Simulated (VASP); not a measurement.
Set up this calculation in VASP 6.6.1, as the native input.

```
Task                   : single point
Functional             : PBE
Potentials or basis    : VASP PAW PBE potentials, release 64 (Si, O, Ge_d)
Cutoff                 : 520 eV
k mesh                 : 1 × 1 × 1
Occupations            : fermi-dirac, width 0.01 eV
Spin                   : no spin polarisation
Dipole correction      : no
Further INCAR settings : LREAL = Auto; ALGO = Normal; EDIFF = 1e-06; NBANDS = 121
```

The structure of Si11GeO23 (a cell with a defect) lies in POSCAR:

```
Si11GeO23
1.0
   -2.5104095100      4.3481568300      5.5092742100
    5.0208190300      0.0000000000      5.5092742100
    5.0208190300      8.6963136500      0.0000000000
Si O Ge
11 23 1
Direct
    0.4207386346      0.9267080012      0.0231303102
    0.9355464611      0.3968631667      0.3042596405
    0.0067075126     -0.0082320328      0.2441623852
    0.4975235347      0.5029741334     -0.0110896823
    0.0817560893      0.5802997208      0.4740388707
    0.5734522570      0.0953592523      0.2032812664
    0.4175954181      0.9049132686      0.5391241415
    0.9191085426      0.4016438329      0.8031243115
   -0.0048322939     -0.0026657900      0.7447781707
    0.0645361657      0.5892655625      0.9718431246
    0.5661661074      0.1236256610      0.6953701553
    0.0379412685      0.4261135058      0.4129221368
    0.5451218153      0.9769588945      0.1048851148
    0.0063681923      0.8051886171      0.3860635939
    0.4937983530      0.3317423310      0.1420634499
    0.1912853568     -0.0603815440      0.1080746748
    0.7017898213      0.4256541510      0.3702757197
    0.3135499524      0.5297540515      0.4561862408
    0.8044283020      1.0459756916      0.1960872909
    0.5206829145      0.7052787535      0.0033104865
    1.0322229180      0.1770612356      0.2807328446
    0.4440574088      0.0231447856      0.3682164506
    0.9743149448      0.5592099222      0.1467285875
    0.0084165155      0.4359610752      0.9173941962
    0.5222999724      1.0039791125      0.6067279792
   -0.0232872726      0.8133394344      0.8885915371
    0.1830239940     -0.0643737008      0.6154491645
    0.6831681435      0.4256492374      0.8627058628
    0.3019416058      0.5468411598      0.9347014001
    0.7979846898      1.0664216927      0.6863167154
    0.5246058466      0.6721991678      0.5708546983
    1.0196573887      0.1795043789      0.7861192726
    0.4325943611      0.0873000735      0.8626791968
    0.9642345011      0.5595549637      0.6460191518
    0.5148718218      0.4555051818      0.5332048450
```

One way to write it, as run:

INCAR

```
  ALGO = Normal
  EDIFF = 1E-6
  ENCUT = 520
  GGA = PE
  GGA_COMPAT = False
  ISIF = 2
  ISMEAR = -1
  LASPH = True
  LCHARG = True
  LELF = True
  LREAL = Auto
  LVHAR = True
  LWAVE = False
  NBANDS = 121
  NELM = 120
  PREC = Accurate
  SIGMA = 0.01
```

KPOINTS

```
k-points
0
Gamma
  1 1 1
```

Potentials or basis: VASP PAW PBE potentials, release 64 (Si, O, Ge_d).

Command:

```sh
$ cat potpaw_PBE.64/Si/POTCAR potpaw_PBE.64/O/POTCAR potpaw_PBE.64/Ge_d/POTCAR > POTCAR
$ mpirun -np 1 vasp_gam > vasp.out
```

Results of the run:

The pressure is 0.0 GPa. The largest force is 0.134 eV/Å and the band gap on the k mesh is 5.57 eV.

Caveat: the k points lie up to 0.92 Å⁻¹ apart.

Wall time 80 s on 1 thread of Intel(R) Xeon(R) Processor (Emerald Rapids), with other jobs on the host, peak memory 0.52 GiB.
